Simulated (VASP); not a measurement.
# Ti (P6_3/mmc) in VASP: notebook, part 2 of 2

VASP 6.6.1.

### Step 3. Relaxation of cell and atoms, LDA, target pressure 10 GPa, at which the enthalpy is minimised

INCAR reads:

```
ALGO = Normal ; EDIFF = 1E-7
EDIFFG = -0.01 ; ENCUT = 500
GGA_COMPAT = F ; IBRION = 2
ISIF = 3 ; ISMEAR = -1
LASPH = T ; LCHARG = F
LREAL = F ; LWAVE = F
NELM = 120 ; NELMIN = 4
NSW = 80 ; PREC = Accurate
PSTRESS = 100.0 ; SIGMA = 0.1
```

KPOINTS reads:

```
k-points
0
Gamma
  9 9 5
```

POSCAR reads:

```
Ti
1.0
    2.9500000000      0.0000000000      0.0000000000
   -1.4750000000      2.5547749400      0.0000000000
    0.0000000000      0.0000000000      4.6800000000
Ti
2
Direct
    0.3333333300      0.6666666700      0.2500000000
    0.6666666700      0.3333333300      0.7500000000
```

Potentials or basis: VASP PAW LDA potentials, release 64 (Ti_sv).

The run is started by

```bash
cat potpaw_LDA.64/Ti_sv/POTCAR > POTCAR
mpirun -np 1 vasp_std > vasp.out
```

OUTCAR:

```text
EDIFF = 1E-7
   EDIFFG = -0.01
   ENCUT = 500
   IBRION = 2
   ISIF = 3
   ISMEAR = -1
   LASPH = T
   LREAL = F
   NELM = 120
   NELMIN = 4
   NSW = 80
   PREC = Accurate
   PSTRESS = 100.0

 ion  position               nearest neighbor table
   1  0.333  0.667  0.250-   2 2.89   2 2.89   2 2.89   2 2.89   2 2.89   2 2.89
   2  0.667  0.333  0.750-   1 2.89   1 2.89   1 2.89   1 2.89   1 2.89   1 2.89

  LATTYP: Found a hexagonal cell.
 ALAT       =     2.9500000000
 C/A-ratio  =     1.5864406780

  Lattice vectors:

 A1 = (   2.9500000000,   0.0000000000,   0.0000000000)
 A2 = (  -1.4750000000,   2.5547749400,   0.0000000000)
 A3 = (   0.0000000000,   0.0000000000,   4.6800000000)

Analysis of symmetry for initial positions (statically):
=====================================================================
 Subroutine PRICEL returns:
 Original cell was already a primitive cell.

 Routine SETGRP: Setting up the symmetry group for a
 hexagonal supercell.

 Subroutine GETGRP returns: Found 24 space group operations
 (whereof 12 operations were pure point group operations)
 out of a pool of 24 trial point group operations.

The static configuration has the point symmetry D_3d.
 The point group associated with its full space group is D_6h.

Analysis of symmetry for dynamics (positions and initial velocities):
=====================================================================
 Subroutine PRICEL returns:
 Original cell was already a primitive cell.

 Routine SETGRP: Setting up the symmetry group for a
 hexagonal supercell.

 Subroutine GETGRP returns: Found 24 space group operations
 (whereof 12 operations were pure point group operations)
 out of a pool of 24 trial point group operations.

The dynamic configuration has the point symmetry D_3d.
 The point group associated with its full space group is D_6h.

 Subroutine INISYM returns: Found 24 space group operations
 (whereof 12 operations are pure point group operations),
 and found     1 'primitive' translations

[... 115 lines left out ...]
  volume/ion in A,a.u.               =      17.64       119.01
  Fermi-wavevector in a.u.,A,eV,Ry     =   1.439920  2.721055 28.209912  2.073370
  Thomas-Fermi vector in A             =   2.558722
   LORBIT       =      0    0 simple, 1 ext, 2 COOP (PROOUT), +10 PAW based schemes
   GGA     = CA    functional components
   LHFCALC =     F    Hartree Fock is set to
   AEXX    =    0.0000 exact exchange contribution
   IVDW    =     0    specifies the selected vdW correction
   LEPSILON=     F    determine dielectric tensor
   LRPA    =     F    only Hartree local field effects (RPA)
 conjugate gradient relaxation of ions
 non-spin polarized calculation
  energy-cutoff  :      500.00
  volume of cell :       35.27
 maximum number of plane-waves:       929
 NGX is ok and might be reduce to    24

--------------------------------------- Ionic step        1  -------------------------------------------

 number of electron      24.0000002 magnetization

 Free energy of the ion-electron system (eV)
  ---------------------------------------------------
  ext. energy  EPLUGINS =         0.00000000
  ---------------------------------------------------
  free energy    TOTEN  =       -17.03600540 eV

  energy without entropy =      -16.95657402  energy(sigma->0) =      -16.99628971

------------------------ aborting loop because EDIFF is reached ----------------------------------------

  FORCE on cell =-STRESS in cart. coord.  units (eV):
  Direction    XX          YY          ZZ          XY          YZ          ZX
  --------------------------------------------------------------------------------------
  -------------------------------------------------------------------------------------
  Total       -2.1267782     -2.1267782     -2.2208792     -0.0000000      0.0000000      0.0000000
  in kB      -96.6078175    -96.6078174   -100.8823079     -0.0000000      0.0000000      0.0000000
  external PRESSURE =    -198.0326476 kB  Pullay stress =     100.0000000 kB
[... 25 lines left out ...]
--------------------------------------- Ionic step        2  -------------------------------------------

 number of electron      23.9999996 magnetization

 E-fermi :  11.8931     XC(G=0): -13.3923

 val. band max:       11.8919933235   @ k =   0.4444  -0.0000   0.0000
 cond. band min:      11.9162851976   @ k =   0.2222   0.2222   0.4000
 fundamental gap:      0.0242918741
 Fermi energy:        11.8931200779

 k-point     1 :       0.0000    0.0000    0.0000
  band No.  band energies     occupation
      1     -43.9256      2.00000
      2     -43.4376      2.00000
      3     -21.3961      2.00000
      4     -19.7439      2.00000
      5     -19.7439      2.00000
      6     -19.4885      2.00000
[... 674 lines left out ...]
--------------------------------------- Ionic step        8  -------------------------------------------

 number of electron      23.9999991 magnetization

 Free energy of the ion-electron system (eV)
  ---------------------------------------------------
  ext. energy  EPLUGINS =         0.00000000
  ---------------------------------------------------
  free energy    TOTEN  =       -17.07281761 eV

  energy without entropy =      -17.00881748  energy(sigma->0) =      -17.04081754

 E-fermi :   9.7088     XC(G=0): -12.5050

 val. band max:        9.6878918206   @ k =   0.1111  -0.0000   0.2000
 cond. band min:       9.7824074115   @ k =   0.0000   0.0000   0.4000
 fundamental gap:      0.0945155909
 Fermi energy:         9.7087690824

 k-point     1 :       0.0000    0.0000    0.0000
  band No.  band energies     occupation
      1     -46.2122      2.00000
      2     -45.9574      2.00000
      3     -23.3806      2.00000
      4     -22.3599      2.00000
      5     -22.3599      2.00000
      6     -22.2280      2.00000
[... 480 lines left out ...]
  energy  without entropy=      -17.0088174781  energy(sigma->0) =      -17.04081754

  enthalpy is  TOTEN    =       -15.2007941493 eV   P V=        1.8720234560

 reached required accuracy - stopping structural energy minimisation
```

OSZICAR:

```text
N       E                     dE             d eps       ncg     rms          rms(c)
DAV:   1     0.240291776192E+03    0.24029E+03   -0.13415E+04  1152   0.180E+03
DAV:   2     0.809100120524E+01   -0.23220E+03   -0.23091E+03  1176   0.482E+02
[... 90 lines left out ...]
       N       E                     dE             d eps       ncg     rms          rms(c)
DAV:   1    -0.170732347266E+02    0.42418E-03   -0.23298E-02  1224   0.224E+00    0.153E-01
DAV:   2    -0.170729264805E+02    0.30825E-03   -0.15727E-03  1160   0.526E-01    0.753E-02
DAV:   3    -0.170728162596E+02    0.11022E-03   -0.45439E-04  1672   0.216E-01    0.194E-02
DAV:   4    -0.170728170057E+02   -0.74618E-06   -0.40489E-05  1248   0.893E-02    0.843E-03
DAV:   5    -0.170728175374E+02   -0.53170E-06   -0.53029E-06  1816   0.209E-02    0.502E-03
DAV:   6    -0.170728176053E+02   -0.67865E-07   -0.81702E-07  1520   0.124E-02
   8 F= -.15200794E+02 E0= -.15168794E+02  d E =-.649629E-04
```

CONTCAR:

```text
Ti
   1.00000000000000
     2.7927988139573139    0.0000000000000000    0.0000000000000000
    -1.3963994069786569    2.4186347193509214   -0.0000000000000000
    -0.0000000000000000    0.0000000000000000    4.4402961237278156
  Ti
     2
Direct
     0.3333333300000021    0.6666666699999979    0.2500000000000000
     0.6666666699999979    0.3333333300000021    0.7500000000000000

  0.00000000E+00  0.00000000E+00  0.00000000E+00
  0.00000000E+00  0.00000000E+00  0.00000000E+00
```

It took 2.3 min on 1 thread of AMD EPYC 7R43 (Zen 3), shared host; peak memory 0.12 GiB.

Results:

| Quantity | Value |
| --- | --- |
| Free energy | -17.0728 eV |
| Relaxed volume | 15.00 Å³/atom |
| Relaxed cell | a = 2.793 Å, b = 2.793 Å, c = 4.440 Å, α = 90.00°, β = 90.00°, γ = 120.00° |
| Space group after relaxing (to 0.1 Å) | P6_3/mmc (No. 194) |
| Energy change on relaxing (the run minimises the enthalpy) | -18.4 meV/atom |
| Ionic steps | 8 |
| Pressure after relaxing | 10.0 GPa |
| Band gap on the k mesh | zero (bands 12 and 13 overlap by 1.10 eV) |

The path:
```tsv
step	energy change (eV)	largest force (eV/Å)	pressure (GPa)	volume (Å³)
1	0.0000	0.0000	-9.80	35.27
2	0.7195	0.0000	45.13	25.27
3	-0.0463	0.0000	9.12	30.16
4	-0.0374	0.0000	9.90	30.01
5	-0.0311	0.0000	10.42	29.91
6	-0.0409	0.0000	9.60	30.06
7	-0.0377	0.0000	9.88	30.01
8	-0.0368	0.0000	9.95	29.99
```

Final structure:
```
Ti
1.0
     2.79280    0.00000    0.00000
    -1.39640    2.41863    0.00000
     0.00000    0.00000    4.44030
Ti
2
Direct
  0.33333 0.66667 0.25000
  0.66667 0.33333 0.75000
```

Caveat: the cell is relaxed towards a set pressure, so the run minimises the enthalpy, not the energy.

The gap in the log of VASP goes by the Fermi energy; the results here count the filled bands.